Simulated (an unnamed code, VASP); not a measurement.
One calculation of HgPt, two programs

File INCAR:

```
PREC = Accurate
ENCUT = 520
EDIFF = 1E-6
ISMEAR = -1
SIGMA = 0.05
LREAL = False
LASPH = True
NELM = 60
ALGO = Normal
ISIF = 2
LWAVE = False
LCHARG = False
NBANDS = 18
```

Contents of KPOINTS:

```
regular mesh
0
Gamma
  10 10 8
```

File POSCAR:

```
HgPt
1.0
    2.9710000000      0.0000000000      0.0000000000
    0.0000000000      2.9710000000      0.0000000000
    0.0000000000      0.0000000000      3.8250000000
Hg Pt
1 1
Direct
    0.0250000000      0.0250000000      0.0250000000
    0.4750000000      0.4750000000      0.4750000000
```

Input for the unnamed code:

```yaml
crystal:
  lattice:
    - [2.971, 0.0, 0.0]
    - [0.0, 2.971, 0.0]
    - [0.0, 0.0, 3.825]
  atoms:
    - { symbol: Hg, position: [0.025, 0.025, 0.025] }
    - { symbol: Pt, position: [0.475, 0.475, 0.475] }
kpoints:
  mp_grid: { grid: [10, 10, 8] }
scf:
  occupations: { method: fermi_dirac, width: 0.05 }
hamiltonian:
  xc: lda
  pseudopotentials: { kind: all_electron, lapw: { basis_error: 0.001 } }
output:
  forces: true
  stress: true
  eigenvalues: true
  populations: true
```

Change from the starting cell: shortest bond scaled by 1.1, LAPW.

Alike in both runs: task single point; functional LDA; k mesh 10 × 10 × 8; occupations fermi-dirac, width 0.05 eV; no spin polarisation.

|  | VASP | unnamed code |
| --- | --- | --- |
| version | VASP 6.6.1 | unnamed code |
| potentials or method | VASP PAW LDA potentials, release 64 (Hg, Pt), cutoff 520 eV | all-electron LAPW, scalar-relativistic |

|  | VASP | unnamed code | unnamed code less VASP |
| --- | --- | --- | --- |
| pressure (GPa) | 7.3 | 5.0 | -2.29 |
| traceless stress, the component that is largest in VASP (GPa) | 4.60 | 4.36 | -0.231 |
| rms of the force components (eV/Å) | 1.420 | 1.337 | -0.0831 |

LDA's correlation is that of Perdew and Zunger in VASP and of Perdew and Wang (1992) in the unnamed code. Atom by atom the forces differ by 0.083 eV/Å (rms over components). The unnamed code ran all-electron here, and VASP with PAW potentials.

Spin-orbit coupling is off throughout.

Time and hardware:

|  | unnamed code | VASP |
| --- | --- | --- |
| wall time | 267 s | not given |
| run on | 1 thread | 1 core |
| processor | Arm Neoverse V1 | virtual AMD Turin |
| launch command | `dft run input.yaml --threads 1 --pin off --max-ram 2048MiB --backend cpu --events-out ev --progress --plain --runs-dir out` | `mpirun -np 1 vasp_std > vasp.out` |

Each time is that of a single run on a shared host, so it is rough. A time includes anything else that the run computed. The unnamed code was a development build. These times show the scale of the cost.
